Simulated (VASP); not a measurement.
Set up this calculation in VASP 6.6.1, as the native input.

```yaml
Task: single point
Functional: LDA
Potentials_or_basis: VASP PAW LDA potentials, release 64 (Hg, Pt)
Cutoff: 500 eV
k_mesh: 3 × 3 × 3
Occupations: methfessel-paxton, width 0.1 eV
Spin: no spin polarisation
Dipole_correction: no
Further_INCAR_settings: ALGO = Normal; EDIFF = 1e-06; NBANDS = 31
```

The structure of Hg3Pt lies in POSCAR:

```
Hg3Pt
1.0
    4.3442210000      0.0000000000      0.0000000000
    0.0000000000      4.3442210000      0.0000000000
    0.0000000000      0.0000000000      4.3442210000
Hg Pt
3 1
Direct
    0.0022803226      0.5049659716      0.4940250069
    0.4947683158     -0.0023670135      0.4982080108
    0.5048298618      0.4968354101      0.0093655912
   -0.0019315377      0.0005816019     -0.0016437441
```

One way to write it, as run:

INCAR

```
SYSTEM = Hg3Pt
ALGO = Normal
EDIFF = 1E-6
ENCUT = 500
GGA_COMPAT = .False.
ISIF = 2
ISMEAR = 1
LASPH = .True.
LCHARG = .True.
LELF = .True.
LREAL = .False.
LVHAR = .True.
LWAVE = .False.
NBANDS = 31
NELM = 120
PREC = Accurate
SIGMA = 0.1
```

KPOINTS

```
k-points
0
Gamma
  3 3 3
  0 0 0
```

Potentials or basis: VASP PAW LDA potentials, release 64 (Hg, Pt).

Command:

```console
$ cat potpaw_LDA.64/Hg/POTCAR potpaw_LDA.64/Pt/POTCAR > POTCAR
$ mpirun -np 1 vasp_std > vasp.out
```

It gave:

The pressure is -9.4 GPa and the largest force is 0.168 eV/Å. The band gap on the k mesh is zero (bands 23 and 24 overlap by 1.67 eV).

Caveat: the k points lie up to 0.48 Å⁻¹ apart, too coarse for converged energies and pressures of a metal; spin-orbit coupling is left out, which moves the levels of the heavy elements.

Run time: 15 s on 1 thread of Intel Xeon 8481C (shared host), peak memory 0.17 GiB.
